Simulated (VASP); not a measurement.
## ZrMo59S119 (a cell with a defect): single point with PBE

ZrMo59S119 (a cell with a defect):

```
Mo S Zr
1.0
    15.61164    0.00000    0.00000
     0.00000   16.22410    0.00000
     0.00000    0.00000   12.08270
Mo S Zr
59 119 1
Cartesian
  -0.0096 3.5999 3.0135
  1.5624 0.8897 3.0136
  -0.0037 1.8037 9.0572
  1.5537 4.5062 9.0583
  -0.0004 9.0177 3.0171
  1.5307 6.2957 3.0184
  -0.0066 7.2108 9.0590
  1.5582 9.9133 9.0601
  0.0245 14.4208 3.0131
  1.5759 11.7105 3.0182
  -0.0014 12.6191 9.0593
  1.5595 15.3211 9.0583
  3.0981 3.5815 3.0150
  4.6744 0.8955 3.0167
  3.1172 1.8014 9.0581
  4.6768 4.5061 9.0596
  3.0834 9.0062 3.0398
  4.6475 6.2596 3.0301
  3.1149 7.2083 9.0601
  4.6859 9.9120 9.0633
  3.1381 14.4174 3.0183
  4.7173 11.6982 3.0357
  3.1239 12.6164 9.0619
  4.6827 15.3226 9.0596
  6.2179 3.5752 3.0149
  7.8095 0.9116 3.0174
  6.2406 1.8060 9.0596
  7.7997 4.5116 9.0614
  6.1078 8.9658 3.0658
  7.7619 6.2703 3.0300
  6.2398 7.2143 9.0634
  7.8029 9.9171 9.0614
  6.2356 14.4524 3.0392
  7.7857 11.8549 3.0651
  6.2485 12.6172 9.0631
  7.8052 15.3292 9.0601
  9.3655 3.5900 3.0152
  10.9487 0.9180 3.0147
  9.3634 1.8103 9.0592
  10.9222 4.5126 9.0593
  10.9155 6.2658 3.0300
  9.3595 7.2162 9.0609
  10.9216 9.9193 9.0608
  9.4062 14.4649 3.0297
  10.9533 11.7716 3.0303
  9.3639 12.6212 9.0631
  10.9273 15.3292 9.0590
  12.4940 3.5986 3.0135
  14.0682 0.9043 3.0127
  12.4868 1.8084 9.0577
  14.0448 4.5100 9.0581
  12.5231 9.0476 3.0306
  14.0318 6.3146 3.0173
  12.4828 7.2145 9.0603
  14.0454 9.9171 9.0596
  12.5238 14.4549 3.0146
  14.0817 11.7315 3.0161
  12.4864 12.6220 9.0608
  14.0490 15.3248 9.0579
  -0.0068 3.6068 7.4851
  1.5572 0.8994 7.4853
  0.0075 1.8005 4.5886
  1.5410 4.4925 4.5892
  -0.0069 3.6060 10.6302
  1.5565 0.9001 10.6297
  0.0082 1.8009 1.4378
  1.5430 4.4976 1.4413
  -0.0047 9.0149 7.4879
  1.5530 6.3087 7.4859
  -0.0222 7.2091 4.5902
  1.5402 9.9167 4.6033
  -0.0052 9.0135 10.6307
  1.5527 6.3080 10.6319
  -0.0209 7.2100 1.4437
  1.5525 9.9090 1.4424
  -0.0013 14.4210 7.4858
  1.5620 11.7174 7.4885
  0.0281 12.6241 4.5902
  1.5773 15.3131 4.5893
  -0.0016 14.4221 10.6306
  1.5601 11.7167 10.6313
  0.0296 12.6208 1.4387
  1.5810 15.3113 1.4391
  3.1154 3.6044 7.4870
  4.6806 0.9014 7.4874
  3.1096 1.7873 4.5916
  4.6529 4.4575 4.5985
  3.1143 3.6039 10.6298
  4.6797 0.9022 10.6302
  3.1119 1.7870 1.4374
  4.6524 4.4711 1.4396
  3.1207 9.0118 7.4901
  4.6778 6.3097 7.4893
  3.0844 7.1804 4.5953
  4.6450 9.9105 4.6436
  3.1193 9.0110 10.6313
  4.6767 6.3086 10.6318
  3.0966 7.1937 1.4633
  4.6421 9.8783 1.4573
  3.1224 14.4182 7.4879
  4.6873 11.7149 7.4918
  3.1449 12.6074 4.5842
  4.6728 15.3365 4.6043
  3.1216 14.4208 10.6312
  4.6870 11.7153 10.6347
  3.1577 12.6003 1.4589
  4.6857 15.3279 1.4413
  6.2399 3.6082 7.4872
  7.8031 0.9079 7.4867
  6.2362 1.7895 4.5923
  7.7814 4.4652 4.5828
  6.2384 3.6076 10.6322
  7.8033 0.9078 10.6320
  6.2373 1.7862 1.4392
  7.7839 4.4794 1.4532
  6.2472 9.0163 7.4825
  7.7976 6.3135 7.4893
  6.2080 7.1578 4.6182
  6.2491 9.0178 10.6411
  7.8005 6.3130 10.6354
  6.1964 7.1758 1.4676
  7.6873 9.9807 1.7457
  6.2461 14.4223 7.4897
  7.8061 11.7145 7.4824
  6.2330 12.6474 4.6431
  7.8232 15.3525 4.5952
  6.2458 14.4241 10.6312
  7.8059 11.7124 10.6408
  6.2616 12.6661 1.4586
  7.8193 15.3347 1.4622
  9.3604 3.6130 7.4864
  10.9247 0.9084 7.4870
  9.3765 1.8034 4.5902
  10.9327 4.4731 4.5934
  9.3622 3.6120 10.6326
  10.9259 0.9088 10.6297
  9.3740 1.8007 1.4397
  10.9288 4.4882 1.4419
  9.3577 9.0200 7.4822
  10.9213 6.3149 7.4877
  9.3380 7.0818 4.6699
  11.0304 10.0034 4.6703
  9.3597 9.0190 10.6380
  10.9207 6.3147 10.6327
  9.3458 7.1605 1.4479
  10.9661 9.9579 1.4462
  9.3657 14.4261 7.4891
  10.9240 11.7231 7.4894
  9.4057 12.6676 4.6182
  10.9725 15.3609 4.5988
  9.3665 14.4276 10.6314
  10.9261 11.7214 10.6349
  9.3848 12.6690 1.4664
  10.9609 15.3540 1.4390
  12.4834 3.6111 7.4856
  14.0471 0.9037 7.4853
  12.5112 1.8079 4.5888
  14.0448 4.5101 4.5870
  12.4844 3.6105 10.6306
  14.0475 0.9041 10.6293
  12.5095 1.8081 1.4376
  14.0442 4.5143 1.4421
  12.4834 9.0174 7.4882
  14.0428 6.3128 7.4855
  12.4698 7.2205 4.5805
  14.0793 9.9338 4.5964
  12.4829 9.0179 10.6325
  14.0433 6.3118 10.6323
  12.4590 7.2280 1.4703
  14.0665 9.9288 1.4417
  12.4876 14.4245 7.4868
  14.0469 11.7202 7.4870
  12.5312 12.6593 4.5829
  14.0848 15.3340 4.5894
  12.4881 14.4264 10.6308
  14.0478 11.7196 10.6318
  12.5195 12.6486 1.4529
  14.0838 15.3323 1.4366
  9.3850 9.0049 3.1235
```

| Item | Value |
| --- | --- |
| Program | VASP 6.6.1 |
| Task | single point |
| Functional | PBE |
| Potentials or basis | VASP PAW PBE potentials, release 64 (Mo_sv, S, Zr_sv) |
| Cutoff | 400 eV |
| k mesh | 1 × 1 × 1 |
| Occupations | fermi-dirac, width 0.01 eV |
| Spin | no spin polarisation |

```
Pressure      : 6.2 GPa
Largest force : 1.456 eV/Å
```

Stress tensor (GPa, compression positive):
```
 7.09  0.05 -0.02
 0.05  7.15  0.01
-0.02  0.01  4.50
```

Levels at points of the mesh, in eV from the Fermi level:
```tsv
k point	band 772	band 773	band 774	band 775	band 776	band 777	band 778	band 779	band 780	band 781
(0.00, 0.00, 0.00)	-0.73	-0.54	-0.47	-0.45	-0.08	0.08	0.68	0.85	0.87	0.96
```

Run time: 4.5 min on 1 × NVIDIA H100 80GB with 1 thread of AMD EPYC 7R13 Processor (Zen 3) (shared host), peak memory 2.4 GiB.

Caveat: the k points lie up to 0.52 Å⁻¹ apart.
